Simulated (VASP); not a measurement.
## SiO2: single point with PBE

The system is SiO2.

```
Si O
1.0
     4.34980   -2.51198    0.00951
     4.34980    2.51198    0.00951
    -0.01307    0.00000    5.51103
Si O
3 6
Direct
  0.52259 0.47741 0.50000
  0.99963 0.52357 0.83334
  0.47643 0.00037 0.16666
  0.25468 0.58601 0.70496
  0.84004 0.41519 0.62835
  0.58481 0.15996 0.37165
  0.41399 0.74532 0.29504
  0.15916 0.25535 0.03804
  0.74465 0.84084 0.96196
```

| Item | Value |
| --- | --- |
| Program | VASP 6.6.1 |
| Task | single point |
| Functional | PBE |
| Potentials or basis | VASP PAW PBE potentials, release 64 (Si, O) |
| Cutoff | 520 eV |
| k mesh | 6 × 6 × 4 |
| Occupations | gaussian, width 0.02 eV |
| Spin | no spin polarisation |
| Dipole correction | no |
| Further INCAR settings | ALGO = Normal; EDIFF = 1e-06; NBANDS = 34 |

```
Pressure               : 0.1 GPa
Largest force          : 0.011 eV/Å
Band gap on the k mesh : 5.68 eV (least direct gap 6.01 eV)
```

Forces in eV/Å, atoms in the order of the input:
```
Si   0.000 -0.011  0.000
Si   0.010  0.006  0.000
Si  -0.010  0.006  0.000
O   -0.004 -0.007 -0.002
O    0.004  0.007  0.002
O   -0.004  0.007 -0.002
O    0.004 -0.007  0.002
O    0.008  0.001 -0.002
O   -0.008  0.001  0.002
```

Levels at points of the mesh, in eV from the valence-band top:
```
           k point  band 22  band 23  band 24  band 25  band 26  band 27
(0.00, 0.00, 0.00)    -0.49    -0.34    -0.33     5.68     9.07     9.07
(0.50, 0.00, 0.00)    -0.80    -0.26    -0.01     7.83     8.62     9.44
(0.50, 0.50, 0.00)    -0.80    -0.26    -0.01     7.83     8.62     9.44
(0.00, 0.00, 0.50)    -0.12    -0.12    -0.12     7.57     7.57     8.77
(0.50, 0.00, 0.50)    -0.76    -0.60    -0.21     8.38     8.95     9.40
(0.50, 0.50, 0.50)    -0.76    -0.60    -0.21     8.38     8.95     9.40
```

Run time: 94 s on 1 thread of Intel(R) Xeon(R) 6975P-C (Granite Rapids) (shared host), peak memory 0.31 GiB.

A k mesh can miss the band edges.
